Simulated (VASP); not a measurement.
Ca9Mg7O16:

```
CELL_PARAMETERS angstrom
9.04839 0.00000 0.00000
0.00000 9.04839 0.00000
0.00000 0.00000 9.04839
ATOMIC_POSITIONS crystal
O 0.24924 0.99502 0.99681
O 0.24867 0.99801 0.50149
O 0.25091 0.49907 0.00060
O 0.24841 0.49976 0.50158
O 0.75072 0.99742 0.00371
O 0.75175 0.00129 0.50033
O 0.74927 0.50104 0.99720
O 0.75109 0.49533 0.49919
O 0.99770 0.24704 0.00071
O 0.99989 0.24980 0.50058
O 0.00139 0.74671 0.99657
O 0.99857 0.75035 0.50165
O 0.50189 0.25341 0.99946
O 0.49467 0.25154 0.49440
O 0.50152 0.74932 0.00145
O 0.49816 0.74406 0.50050
O 0.00100 0.00046 0.24908
O 0.99813 0.99835 0.75271
O 0.99749 0.50466 0.24879
O 0.00055 0.50289 0.75092
O 0.49872 0.00019 0.24801
O 0.50466 0.99867 0.75042
O 0.49718 0.49987 0.25068
O 0.49997 0.50026 0.74601
O 0.24729 0.25207 0.24816
O 0.25182 0.25117 0.75292
O 0.25135 0.74985 0.24839
O 0.24926 0.74601 0.75546
O 0.74824 0.24686 0.25144
O 0.74782 0.24884 0.75086
O 0.75002 0.74908 0.25312
O 0.74854 0.75194 0.74661
Mg 0.00185 0.00197 0.99712
Mg 0.50066 0.00252 0.00306
Mg 0.50030 0.50085 0.00111
Mg 0.24832 0.25157 0.49973
Mg 0.24455 0.74928 0.50003
Mg 0.74943 0.24730 0.50200
Mg 0.24708 0.99706 0.25030
Mg 0.24985 0.49831 0.25054
Mg 0.74907 0.99930 0.25081
Mg 0.74367 0.49854 0.25081
Mg 0.99565 0.25040 0.74973
Mg 0.99706 0.74664 0.74551
Mg 0.49595 0.24801 0.74930
Mg 0.50049 0.75382 0.74955
Ca 0.00082 0.99891 0.50095
Ca 0.00123 0.50098 0.00249
Ca 0.99997 0.50119 0.49804
Ca 0.50089 0.99831 0.50153
Ca 0.50158 0.49923 0.49860
Ca 0.24785 0.24991 0.99987
Ca 0.24955 0.75045 0.00361
Ca 0.75135 0.24840 0.99562
Ca 0.74953 0.75025 0.00121
Ca 0.75229 0.75125 0.50047
Ca 0.24876 0.00054 0.75240
Ca 0.25094 0.50130 0.74771
Ca 0.75077 0.00157 0.74555
Ca 0.74632 0.50270 0.74823
Ca 0.99988 0.24924 0.25225
Ca 0.99529 0.74892 0.24974
Ca 0.49748 0.25054 0.24888
Ca 0.50353 0.75047 0.25210
```

| Item | Value |
| --- | --- |
| Program | VASP 6.6.1 |
| Task | relaxation of volume and atoms at fixed shape |
| Functional | PBEsol |
| Potentials or basis | VASP PAW PBE potentials, release 64 (O, Mg, Ca_sv) |
| Cutoff | 600 eV |
| k mesh | 1 × 1 × 1, shifted |
| Occupations | fermi-dirac, width 0.05 eV |
| Spin | no spin polarisation |

At the start: pressure 5.1 GPa; volume 11.58 Å³/atom.

Task: Where does the relaxation end?

Result: Over 12 steps the energy falls by 53.8 meV/atom and the volume is 11.85 Å³/atom (+2.4 %); space group P1 (No. 1, to 0.1 Å) before, C222_1 (No. 20, to 0.1 Å).

The path:
```
step  energy change (eV)  largest force (eV/Å)  pressure (GPa)  volume (Å³)
   1              0.0000                1.7106            5.06       740.82
   2             -2.2584                0.8013           -3.00       780.73
   3             -2.2927                0.6956           -3.90       786.27
   4             -3.2258                0.3997           -0.94       764.75
   5             -3.3442                0.3133            0.79       754.13
   6             -3.4174                0.1226            0.08       758.07
   7             -3.4194                0.1198           -0.05       758.81
   8             -3.4310                0.0696           -0.03       758.69
   9             -3.4337                0.0765           -0.01       758.60
  10             -3.4382                0.0387            0.01       758.48
  11             -3.4389                0.0474            0.03       758.41
  12             -3.4405                0.0240           -0.02       758.69
```

Final structure:
```
CELL_PARAMETERS angstrom
9.12057 0.00000 0.00000
0.00000 9.12057 0.00000
0.00000 0.00000 9.12057
ATOMIC_POSITIONS crystal
O 0.25209 0.99998 0.01677
O 0.24963 0.00219 0.48315
O 0.25992 0.49941 0.01732
O 0.25054 0.49734 0.48436
O 0.74662 0.00102 0.01586
O 0.74908 0.01048 0.48270
O 0.73834 0.49815 0.01604
O 0.74768 0.48852 0.48372
O 0.99958 0.23924 0.98250
O 0.00280 0.24838 0.51570
O 0.00108 0.76064 0.98379
O 0.01012 0.75124 0.51629
O 0.49900 0.24659 0.98313
O 0.49579 0.24941 0.51674
O 0.49819 0.75250 0.98425
O 0.48881 0.74995 0.51723
O 0.99990 0.99991 0.23496
O 0.99973 0.99976 0.76272
O 0.99837 0.49959 0.24723
O 0.99937 0.50046 0.75261
O 0.49933 0.99983 0.23502
O 0.49921 0.99923 0.76504
O 0.49967 0.49941 0.23734
O 0.49898 0.49973 0.76507
O 0.24944 0.25069 0.26505
O 0.24957 0.24955 0.73515
O 0.24967 0.74929 0.26483
O 0.24941 0.75003 0.73740
O 0.74897 0.24931 0.26255
O 0.74967 0.24941 0.73465
O 0.74929 0.74961 0.25275
O 0.74967 0.74979 0.74734
Mg 0.00025 0.99999 0.99984
Mg 0.49892 0.99998 0.99998
Mg 0.49910 0.49947 0.00007
Mg 0.24974 0.24956 0.50000
Mg 0.24975 0.75006 0.50031
Mg 0.74877 0.24940 0.49965
Mg 0.24959 0.99982 0.25010
Mg 0.25325 0.49885 0.25286
Mg 0.74851 0.00379 0.24708
Mg 0.74504 0.49550 0.24980
Mg 0.99999 0.24573 0.74710
Mg 0.00348 0.75340 0.75004
Mg 0.49786 0.24898 0.74992
Mg 0.49573 0.75061 0.75292
Ca 0.00131 0.00145 0.49998
Ca 0.99944 0.49959 0.99998
Ca 0.00105 0.49783 0.49990
Ca 0.49746 0.00148 0.49992
Ca 0.49745 0.49788 0.50025
Ca 0.25113 0.24787 0.00009
Ca 0.25133 0.75152 0.00034
Ca 0.74739 0.24784 0.99932
Ca 0.74776 0.75164 0.00000
Ca 0.74932 0.74990 0.49999
Ca 0.24992 0.00011 0.75002
Ca 0.25091 0.49941 0.74664
Ca 0.74905 0.00123 0.75332
Ca 0.74745 0.49784 0.74981
Ca 0.99969 0.24812 0.25344
Ca 0.00112 0.75142 0.25012
Ca 0.49866 0.24914 0.24987
Ca 0.49792 0.75006 0.24671
```

Caveat: the PAW data sets were made with another functional, which shifts forces and pressure a little.

Cost: the PBEsol cell relaxation behind this (64 atoms in its input) took 52 min on one NVIDIA H100 GPU, with one MPI rank of AMD EPYC 7R13 (Zen 3). Launch command: `mpirun -np 1 vasp_std > vasp.out`. The host and GPU were shared, so the time is rough.
